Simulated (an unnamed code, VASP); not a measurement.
Two plane-wave programs on K

File INCAR:

```
SYSTEM = K
PREC = Accurate
ENCUT = 520
EDIFF = 1E-6
ISMEAR = -1
SIGMA = 0.1
LREAL = .False.
LASPH = .True.
NELM = 100
ALGO = Normal
ISIF = 2
LWAVE = .False.
LCHARG = .False.
GGA = PE
NBANDS = 16
```

File KPOINTS:

```
regular mesh
0
Gamma
  8 8 8
  0 0 0
```

Contents of POSCAR:

```
K
1.0
    0.0000000000      4.5342265846      4.5342265846
    4.5342265846      0.0000000000      4.5342265846
    4.5342265846      4.5342265846      0.0000000000
K
2
Direct
   -0.1250000000     -0.1250000000     -0.1250000000
    0.1250000000      0.1250000000      0.1250000000
```

Input for the unnamed code:

```yaml
crystal:
  lattice:
    - [0.0, 4.5342265846, 4.5342265846]
    - [4.5342265846, 0.0, 4.5342265846]
    - [4.5342265846, 4.5342265846, 0.0]
  atoms:
    - { symbol: K, position: [-0.125, -0.125, -0.125] }
    - { symbol: K, position: [0.125, 0.125, 0.125] }
kpoints:
  mp_grid: { grid: [8, 8, 8] }
scf:
  occupations: { method: fermi_dirac, width: 0.1 }
hamiltonian:
  xc: pbe
  pseudopotentials: { kind: paw }
output:
  forces: true
  stress: true
  eigenvalues: true
  populations: true
```

Change from the starting cell: volume scaled by 0.84, PAW files.

Alike in both runs: task single point; functional PBE; k mesh 8 × 8 × 8; occupations fermi-dirac, width 0.1 eV; no spin polarisation.

|  | VASP | unnamed code |
| --- | --- | --- |
| version | VASP 6.6.1 | unnamed code |
| potentials or method | VASP PAW PBE potentials, release 64 (K_sv) | PAW with the unnamed code's default frozen-core files, scalar-relativistic |
| plane-wave cutoff (eV) | 520 | 420 |
| valence electrons in the cell | 18 | 18 |

|  | VASP | unnamed code | unnamed code less VASP |
| --- | --- | --- | --- |
| pressure (GPa) | 0.3 | 0.3 | +0.01 |

With one functional, cell and mesh, what is left measures potentials, basis and numerics.

Cost of the runs:

|  | unnamed code | VASP |
| --- | --- | --- |
| wall time | 4.5 s | not given |
| run on | 1 thread | 1 core |
| processor | Arm Neoverse V1 | AMD EPYC 9R45 (Zen 5) |
| launch command | `dft run input.yaml --threads 1 --pin off --max-ram 2048MiB --backend cpu --events-out ev --progress --plain --runs-dir out` | `mpirun -np 1 vasp_std > vasp.out` |

Each time is that of a single run on a shared host, so it is rough. A run may also have computed things that aren't shown. The unnamed code was a development build. These times show the scale of the cost.
